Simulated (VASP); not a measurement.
# TiSi2 (Cmcm) in VASP: single point with PBEsol

Aim: the single point of TiSi2 with PBEsol.

Everything below comes from runs of VASP 6.6.1. Logs are shortened: lines on timing, memory, paths and dates and some standing lists are left out, and cuts for length are marked.

**1. The cell of the first run**

It takes space group Cmcm (No. 63, orthorhombic). Conventional cell: a = 3.407 Å, b = 12.931 Å, c = 3.789 Å, α = 90.00°, β = 90.00°, γ = 90.00°. Ti (site symmetry m2m) has 10 Si at 2.56 to 2.70 Å and 4 Ti at 3.26 to 3.41 Å within 3.5 Å. Within 3.2 Å of Si (site symmetry m2m) lie 6 Si at 2.45 to 3.11 Å and 6 Ti at 2.61 to 2.70 Å. Si (site symmetry m2m) has 10 Si at 2.55 to 3.41 Å and 4 Ti at 2.56 to 2.69 Å within 3.5 Å.

**2. Single point, PBEsol**

The input, INCAR:

```
  ALGO = Fast
  EDIFF = 1E-6
  ENCUT = 520
  GGA = PS
  ISIF = 2
  ISMEAR = 0
  LASPH = True
  LCHARG = False
  LREAL = False
  LWAVE = False
  NBANDS = 29
  NELM = 100
  PREC = Accurate
  SIGMA = 0.15
```

The input, KPOINTS:

```
k-points
0
Gamma
  16 16 16
```

The input, POSCAR:

```
TiSi2
1.0
    1.7035345094     -6.4654194570      0.0000000000
    1.7035345094      6.4654194570      0.0000000000
    0.0000000000      0.0000000000      3.7888714903
Ti Si
2 4
Direct
    0.8975172580      0.1024827420      0.7500000000
    0.1024827420      0.8975172580      0.2500000000
    0.5599863193      0.4400136807      0.7500000000
    0.4400136807      0.5599863193      0.2500000000
    0.2497198030      0.7502801970      0.7500000000
    0.7502801970      0.2497198030      0.2500000000
```

Potentials or basis: VASP PAW PBE potentials, release 64 (Ti_sv, Si).

Started as:

```sh
> cat potpaw_PBE.64/Ti_sv/POTCAR potpaw_PBE.64/Si/POTCAR > POTCAR
> mpirun -np 1 vasp_std > vasp.out
```

OUTCAR:

```text
EDIFF = 1E-6
   ENCUT = 520
   GGA = PS
   ISIF = 2
   ISMEAR = 0
   LASPH = True
   LREAL = False
   NELM = 100
   PREC = Accurate

 ion  position               nearest neighbor table
   1  0.898  0.102  0.750-   5 2.56   5 2.56   4 2.61   4 2.61   4 2.61   4 2.61   6 2.69   6 2.69
                             3 2.70   3 2.70
   2  0.102  0.898  0.250-   6 2.56   6 2.56   3 2.61   3 2.61   3 2.61   3 2.61   5 2.69   5 2.69
                             4 2.70   4 2.70
   3  0.560  0.440  0.750-   4 2.45   4 2.45   2 2.61   2 2.61   2 2.61   2 2.61   1 2.70   1 2.70
                             5 2.99   5 2.99   6 3.11   6 3.11
   4  0.440  0.560  0.250-   3 2.45   3 2.45   1 2.61   1 2.61   1 2.61   1 2.61   2 2.70   2 2.70
                             6 2.99   6 2.99   5 3.11   5 3.11
   5  0.250  0.750  0.750-   6 2.55   6 2.55   6 2.55   6 2.55   1 2.56   1 2.56   2 2.69   2 2.69
                             3 2.99   3 2.99   4 3.11   4 3.11
   6  0.750  0.250  0.250-   5 2.55   5 2.55   5 2.55   5 2.55   2 2.56   2 2.56   1 2.69   1 2.69
                             4 2.99   4 2.99   3 3.11   3 3.11

  LATTYP: Found a base centered orthorhombic cell.
 ALAT       =     3.4070690188
 B/A-ratio  =     3.7952970259
 C/A-ratio  =     1.1120618542

  Lattice vectors:

 A1 = (   1.7035345094,  -6.4654194570,   0.0000000000)
 A2 = (   1.7035345094,   6.4654194570,   0.0000000000)
 A3 = (   0.0000000000,   0.0000000000,   3.7888714903)

Analysis of symmetry for initial positions (statically):
=====================================================================
 Subroutine PRICEL returns:
 Original cell was already a primitive cell.

 Routine SETGRP: Setting up the symmetry group for a
 base centered orthorhombic supercell.

 Subroutine GETGRP returns: Found  8 space group operations
 (whereof  4 operations were pure point group operations)
 out of a pool of  8 trial point group operations.

The static configuration has the point symmetry C_2h.
 The point group associated with its full space group is D_2h.

Analysis of symmetry for dynamics (positions and initial velocities):
=====================================================================
 Subroutine PRICEL returns:
 Original cell was already a primitive cell.

 Routine SETGRP: Setting up the symmetry group for a
 base centered orthorhombic supercell.

 Subroutine GETGRP returns: Found  8 space group operations
 (whereof  4 operations were pure point group operations)
 out of a pool of  8 trial point group operations.

The dynamic configuration has the point symmetry C_2h.
 The point group associated with its full space group is D_2h.

 Subroutine INISYM returns: Found  8 space group operations
 (whereof  4 operations are pure point group operations),
 and found     1 'primitive' translations

----------------------------------------------------------------------------------------

                                     Primitive cell

  volume of cell :      83.4618

  direct lattice vectors                    reciprocal lattice vectors
     1.703534509 -6.465419457  0.000000000     0.293507409 -0.077334503  0.000000000
     1.703534509  6.465419457  0.000000000     0.293507409  0.077334503  0.000000000
     0.000000000  0.000000000  3.788871490     0.000000000  0.000000000  0.263930831

  length of vectors
     6.686080958  6.686080958  3.788871490     0.303524669  0.303524669  0.263930831

  position of ions in fractional coordinates (direct lattice)
     0.897517258  0.102482742  0.750000000
     0.102482742  0.897517258  0.250000000
     0.559986319  0.440013681  0.750000000
     0.440013681  0.559986319  0.250000000
     0.249719803  0.750280197  0.750000000
     0.750280197  0.249719803  0.250000000

  ion indices of the primitive-cell ions
   primitive index   ion index
                 1           1
                 2           2
                 3           3
                 4           4
                 5           5
                 6           6

----------------------------------------------------------------------------------------

 KPOINTS: k-points

Automatic generation of k-mesh.
 Grid dimensions read from file:
 generate k-points for:   16   16   16

 Generating k-lattice:

  Cartesian coordinates                     Fractional coordinates (reciprocal lattice)
     0.018344213 -0.004833406  0.000000000     0.062500000  0.000000000  0.000000000
     0.018344213  0.004833406  0.000000000     0.000000000  0.062500000  0.000000000
     0.000000000  0.000000000  0.016495677     0.000000000  0.000000000  0.062500000

  Length of vectors
     0.018970292  0.018970292  0.016495677

  Shift w.r.t. Gamma in fractional coordinates (k-lattice)
     0.000000000  0.000000000  0.000000000

 Subroutine IBZKPT returns following result:
 ===========================================

 Found    657 irreducible k-points:

 Following reciprocal coordinates:
            Coordinates               Weight
  0.000000  0.000000  0.000000      1.000000
  0.062500  0.000000  0.000000      4.000000
  0.125000  0.000000  0.000000      4.000000
  0.187500 -0.000000  0.000000      4.000000
  0.250000  0.000000  0.000000      4.000000
  0.312500  0.000000  0.000000      4.000000
[... 16 lines left out ...]
 -0.125000  0.062500  0.000000      4.000000
 -0.062500  0.062500  0.000000      2.000000
 [... further k-points ...]
   k-points           NKPTS =    657   k-points in BZ     NKDIM =    657   number of bands    NBANDS=     29
   number of dos      NEDOS =    301   number of ions     NIONS =      6
   total plane-waves  NPLWV =  70000
   dimension x,y,z NGX =    50 NGY =   50 NGZ =   28
   dimension x,y,z NGXF=   100 NGYF=  100 NGZF=   56
   ions per type =               2   4
   NGX,Y,Z   is equivalent  to a cutoff of  12.43, 12.43, 12.29 a.u.
   NGXF,Y,Z  is equivalent  to a cutoff of  24.86, 24.86, 24.57 a.u.
 SYSTEM =  unknown system
   PREC   = accura    normal or accurate (medium, high low for compatibility)
   ISTART =      0    job   : 0-new  1-cont  2-samecut
   ICHARG =      2    charge: 1-file 2-atom 10-const
   ISPIN  =      1    spin polarized calculation?
   LNONCOLLINEAR =      F non collinear calculations
   LSORBIT =      F    spin-orbit coupling
   LASPH  =      T    aspherical Exc in radial PAW
   ENCUT  =  520.0 eV  38.22 Ry    6.18 a.u.  12.43 12.43  7.04*2*pi/ulx,y,z
   NELM   =    100;   NELMIN=  2; NELMDL= -5     # of ELM steps
   EDIFF  = 0.1E-05   stopping-criterion for ELM
   LREAL  =      F    real-space projection
   EDIFFG = 0.1E-04   stopping-criterion for IOM
   NSW    =      0    number of steps for IOM
   IBRION =     -1    ionic relax: 0-MD 1-quasi-New 2-CG
   NFREE  =      0    steps in history (QN), initial steepest desc. (CG)
   ISIF   =      2    stress and relaxation
   ISYM   =      2    0-nonsym 1-usesym 2-fastsym
   POTIM  = 0.5000    time-step for ionic-motion
   TEBEG  =    0.0;   TEEND  =   0.0 temperature during run
   PSTRESS=    0.0 pullay stress
   NELECT =      40.0000    total number of electrons
   NUPDOWN=      -1.0000    fix difference up-down
   EMIN   =  10.00;   EMAX   =-10.00  energy-range for DOS
   EFERMI =   0.00;   METHOD = LEGACY
   ISMEAR =     0;   SIGMA  =   0.15  broadening in eV -4-tet -1-fermi 0-gaus
   EFERMI_NEDOS =   21; number of points for ismear=-14 and -15
   IALGO  =     68    algorithm
   IMIX   =      4    mixing-type and parameters
     AMIX     =   0.40;   BMIX     =  1.00
     AMIX_MAG =   1.60;   BMIX_MAG =  1.00
  volume/ion in A,a.u.               =      13.91        93.87
  Fermi-wavevector in a.u.,A,eV,Ry     =   1.281147  2.421017 22.331757  1.641338
  Thomas-Fermi vector in A             =   2.413534
   LORBIT       =      0    0 simple, 1 ext, 2 COOP (PROOUT), +10 PAW based schemes
   GGA     = PS    functional components
   LHFCALC =     F    Hartree Fock is set to
   AEXX    =    0.0000 exact exchange contribution
   IVDW    =     0    specifies the selected vdW correction
   LEPSILON=     F    determine dielectric tensor
   LRPA    =     F    only Hartree local field effects (RPA)
 non-spin polarized calculation
 RMM-DIIS sequential band-by-band and
 Gauss-broadening in eV      SIGMA  =   0.15
  energy-cutoff  :      520.00
  volume of cell :       83.46
 maximum number of plane-waves:      2272
 NGX is ok and might be reduce to    50

 number of electron      40.0000000 magnetization

 Free energy of the ion-electron system (eV)
  ---------------------------------------------------
  ext. energy  EPLUGINS =         0.00000000
  ---------------------------------------------------
  free energy    TOTEN  =       -43.36778401 eV

  energy without entropy =      -43.34871411  energy(sigma->0) =      -43.35824906

 E-fermi :  10.6601     XC(G=0): -11.8263

 val. band max:       10.6597508561   @ k =  -0.3125   0.1250   0.1875
 cond. band min:      10.6606227121   @ k =  -0.3750   0.0625   0.0625
 fundamental gap:      0.0008718560
 Fermi energy:        10.6600969261

 k-point     1 :       0.0000    0.0000    0.0000
  band No.  band energies     occupation
      1     -45.7399      2.00000
      2     -45.7279      2.00000
      3     -22.2546      2.00000
      4     -22.2150      2.00000
      5     -22.1795      2.00000
      6     -22.1166      2.00000
[... 21 lines left out ...]
     28      14.2209      0.00000
     29      14.7902      0.00000

 k-point     2 :       0.0625    0.0000    0.0000
  band No.  band energies     occupation
      1     -45.7396      2.00000
      2     -45.7276      2.00000
      3     -22.2542      2.00000
      4     -22.2146      2.00000
      5     -22.1788      2.00000
      6     -22.1208      2.00000
[... 21 lines left out ...]
     28      14.0808      0.00000
     29      14.1750      0.00000

 k-point     3 :       0.1250    0.0000    0.0000
  band No.  band energies     occupation
      1     -45.7389      2.00000
      2     -45.7269      2.00000
      3     -22.2529      2.00000
      4     -22.2136      2.00000
      5     -22.1766      2.00000
      6     -22.1327      2.00000
[... 638 lines left out ...]
      5     -22.1782      2.00000
      6     -22.1208      2.00000
[... 21 lines left out ...]
     28      14.1285      0.00000
     29      14.4437      0.00000

 k-point    24 :      -0.0625    0.0625    0.0000
  band No.  band energies     occupation
      1     -45.7399      2.00000
      2     -45.7279      2.00000
      3     -22.2546      2.00000
      4     -22.2150      2.00000
      5     -22.1792      2.00000
      6     -22.1166      2.00000
[... 21 lines left out ...]
     28      13.9975      0.00000
     29      14.2691      0.00000

 [... further k-points ...]

------------------------ aborting loop because EDIFF is reached ----------------------------------------

  FORCE on cell =-STRESS in cart. coord.  units (eV):
  Direction    XX          YY          ZZ          XY          YZ          ZX
  --------------------------------------------------------------------------------------
  -------------------------------------------------------------------------------------
  Total        2.6340537      3.6190873     -7.3086792      0.0000000      0.0000000      0.0000000
  in kB       50.5647308     69.4739715   -140.3013877      0.0000000      0.0000000      0.0000000
  external PRESSURE =      -6.7542285 kB  Pullay stress =       0.0000000 kB

 VOLUME and BASIS-vectors are now :
 -----------------------------------------------------------------------------
  energy-cutoff  :      520.00
  volume of cell :       83.46
      direct lattice vectors                 reciprocal lattice vectors
     1.703534509 -6.465419457  0.000000000     0.293507409 -0.077334503  0.000000000
     1.703534509  6.465419457  0.000000000     0.293507409  0.077334503  0.000000000
     0.000000000  0.000000000  3.788871490     0.000000000  0.000000000  0.263930831

 POSITION                                       TOTAL-FORCE (eV/Angst)
 -----------------------------------------------------------------------------------
      1.70353     -5.14023      2.84165         0.000000     -0.313712      0.000000
      1.70353      5.14023      0.94722         0.000000      0.313712     -0.000000
      1.70353     -0.77567      2.84165         0.000000      0.009861     -0.000000
      1.70353      0.77567      0.94722         0.000000     -0.009861     -0.000000
      1.70353      3.23633      2.84165         0.000000      0.360935     -0.000000
      1.70353     -3.23633      0.94722         0.000000     -0.360935     -0.000000
 -----------------------------------------------------------------------------------
    total drift:                                0.000000      0.000000     -0.000000

  FREE ENERGIE OF THE ION-ELECTRON SYSTEM (eV)
  ---------------------------------------------------
  free  energy   TOTEN  =       -43.3677840051 eV

  energy  without entropy=      -43.3487141138  energy(sigma->0) =      -43.35824906
```

Run time: 2.1 h. Hardware: 1 thread of Oxide Virtual Turin-like, shared host; peak memory 1.2 GiB.

Results:

```
Free energy            : -43.3678 eV
Pressure               : -0.7 GPa
Largest force          : 0.361 eV/Å
Band gap on the k mesh : zero (bands 20 and 21 overlap by 1.27 eV)
```

Forces on the atoms (eV/Å):
```
Ti   0.000 -0.314  0.000
Ti   0.000  0.314  0.000
Si   0.000  0.010  0.000
Si   0.000 -0.010  0.000
Si   0.000  0.361  0.000
Si   0.000 -0.361  0.000
```

Levels at points of the mesh, in eV from the Fermi level:
```
           k point  band 18  band 19  band 20  band 21  band 22  band 23
(0.00, 0.00, 0.00)    -1.53    -1.44     0.00     0.50     0.65     0.92
(0.50, 0.00, 0.00)    -1.04    -1.00    -0.80    -0.77     0.43     0.82
(0.50, 0.50, 0.00)    -1.28    -1.10     0.35     0.39     0.76     1.06
(0.00, 0.00, 0.50)    -1.30     0.37     0.37     0.96     0.96     1.51
(0.50, 0.00, 0.50)    -2.80    -2.36    -2.36     1.36     1.36     2.27
(0.50, 0.50, 0.50)    -1.61    -0.61    -0.61     0.97     0.97     1.04
```

Caveat: the stress differs along the axes, from -14 to 7 GPa; the PAW data sets were made with another functional, which shifts forces and pressure a little.
